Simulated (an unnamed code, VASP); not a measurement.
Given: the input of a run of the unnamed code on CuO.

File input.yaml:

```yaml
crystal:
  lattice:
    - [2.34464976, -1.71339982, 0.0]
    - [2.34464976, 1.71339982, 0.0]
    - [-0.86054991, 0.0, 5.05943948]
  atoms:
    - { symbol: Cu, position: [0.0032, 0.4968, 0.0] }
    - { symbol: Cu, position: [0.4968, 0.0032, 0.5] }
    - { symbol: O, position: [0.5714, 0.4056, 0.2537] }
    - { symbol: O, position: [0.4056, 0.5714, 0.7537] }
hamiltonian:
  xc: lda
  pseudopotentials: { kind: paw }
kpoints:
  mp_grid: { grid: [10, 10, 5] }
scf:
  occupations: { method: fermi_dirac, width: 0.05 }
output:
  forces: true
  stress: true
  eigenvalues: true
relax:
  f_tol: 0.01
  max_steps: 40
  cell: { stress_tol: 0.05 }
```

Potentials or basis: unnamed-code PAW.

Command:

```sh
$ dft run input.yaml --threads 2 --pin off --max-ram 5632MiB --backend cpu --events-out ev --progress --plain --runs-dir out
```

Problem. Translate it to VASP 6.6.1. Potentials there: VASP PAW LDA potentials, release 64 (Cu, O).

Solution. As run (the cutoff follows the program's own potentials):

File INCAR:

```
SYSTEM = CuO
PREC = Accurate ; ENCUT = 600
EDIFF = 1E-6 ; ISMEAR = -1
SIGMA = 0.05 ; LREAL = .FALSE.
LASPH = .TRUE. ; NELM = 60
ALGO = Normal ; ISIF = 3
LWAVE = .FALSE. ; LCHARG = .FALSE.
GGA = CA ; IBRION = 2
NSW = 60 ; EDIFFG = -0.01
```

File KPOINTS:

```
regular mesh
0
G
  10 10 5
  0 0 0
```

File POSCAR:

```
CuO
1.0
    2.3446497600     -1.7133998200      0.0000000000
    2.3446497600      1.7133998200      0.0000000000
   -0.8605499100      0.0000000000      5.0594394800
Cu O
2 2
Direct
    0.0032000000      0.4968000000      0.0000000000
    0.4968000000      0.0032000000      0.5000000000
    0.5714000000      0.4056000000      0.2537000000
    0.4056000000      0.5714000000      0.7537000000
```

Potentials or basis: VASP PAW LDA potentials, release 64 (Cu, O).

Run with:

```sh
$ cat potpaw_LDA.64/Cu/POTCAR potpaw_LDA.64/O/POTCAR > POTCAR
$ mpirun -np 1 vasp_std > vasp.out
```

Both were run:

|  | VASP | unnamed code | unnamed code less VASP |
| --- | --- | --- | --- |
| gap on the k mesh at the Fermi level, each at its own relaxed structure (eV) | none | none | - |
| relaxed volume (Å³/atom) | 10.30 | 10.27 | -0.032 |
| relaxed length of the cell vector where the two differ most in proportion (Å) | 5.058 | 5.042 | -0.0159 |

LDA's correlation is that of Perdew and Zunger in VASP and of Perdew and Wang (1992) in the unnamed code. A gap of «none» marks a metal or a gap that the smearing closes. VASP's potentials hold 34 valence electrons a cell and the unnamed code's 50, so a difference there can come from the potentials and not from the codes.

Noted on the unnamed code's run: the plane-wave basis is chosen anew once the cell has moved, so the energies of steps on either side of that aren't comparable.

How long it took:

- unnamed code: 156 s of wall time on 2 threads of an Arm Neoverse V2, started by `dft run input.yaml --threads 2 --pin off --max-ram 5632MiB --backend cpu --events-out ev --progress --plain --runs-dir out`.

Each run was timed once on a shared host, so it is rough. The unnamed code's time covers its whole relaxation, of 22 steps. The unnamed code was a development build. These times show the scale of the cost.
